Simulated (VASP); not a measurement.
Runs of VASP 6.6.1 on Hf3H. The structure is that of space group P-6m2 (No. 187), or close to it. The cells are those of the table. 

```tsv
task	cell	k mesh	cutoff (eV)	smearing	gap on the mesh (eV)	pressure (GPa)	largest force (eV/Å)
single point	a = 3.174, b = 3.174, c = 7.917 Å, angles 90.0, 90.0, 120.0°, 4 atoms	6 × 6 × 2	500	gaussian 0.1 eV	none	(a)	0.13
single point	a = 3.177, b = 3.177, c = 7.913 Å, angles 90.0, 90.0, 120.0°, 4 atoms	8 × 8 × 3	500	gaussian 0.2 eV	none	-0.3	0.01
relaxation of cell and atoms	relaxed from a = 2.822, b = 2.822, c = 9.369 Å, angles 90.0, 90.0, 120.0°, 4 atoms	8 × 8 × 2	600	gaussian 0.2 eV	none	0.2	0.03
single point	a = 3.178, b = 3.178, c = 7.913 Å, angles 90.0, 90.0, 120.0°, 4 atoms	12 × 12 × 6	520	gaussian 0.1 eV	none	-0.5	-
single point	a = 3.174, b = 3.174, c = 7.917 Å, angles 90.0, 90.0, 120.0°, 4 atoms	8 × 8 × 2	520	gaussian 0.2 eV	none	(b)	0.01
```

Alike in all rows: level PBE; potentials or basis VASP PAW PBE potentials, release 64 (Hf_pv, H); no spin polarisation.

Problem. Estimate the missing entries.

Solution. (a) -0.4; (b) -0.2.

Caveats: some runs use coarse meshes; spin-orbit coupling is left out, which moves the levels of the heavy elements; the relaxation stopped at a loose force limit of 0.08 eV/Å, so its end isn't a converged minimum (some runs).

A k mesh can miss the band edges, and the runs leave out spin-orbit coupling on Hf.

A gap of «none» marks levels without a gap at the run's occupations.

Wall times with 4 atoms in the input: PBE single point (4 runs), 15 to 79 s each; PBE cell relaxation, 2.8 min. They ran on one MPI rank of AMD EPYC 7R13 or Intel Xeon 6975P-C (Granite Rapids). Launch command: `mpirun -np 1 vasp_std > vasp.out`. Each time covers all that its run computed. The hosts were shared with other jobs, which can slow a run.
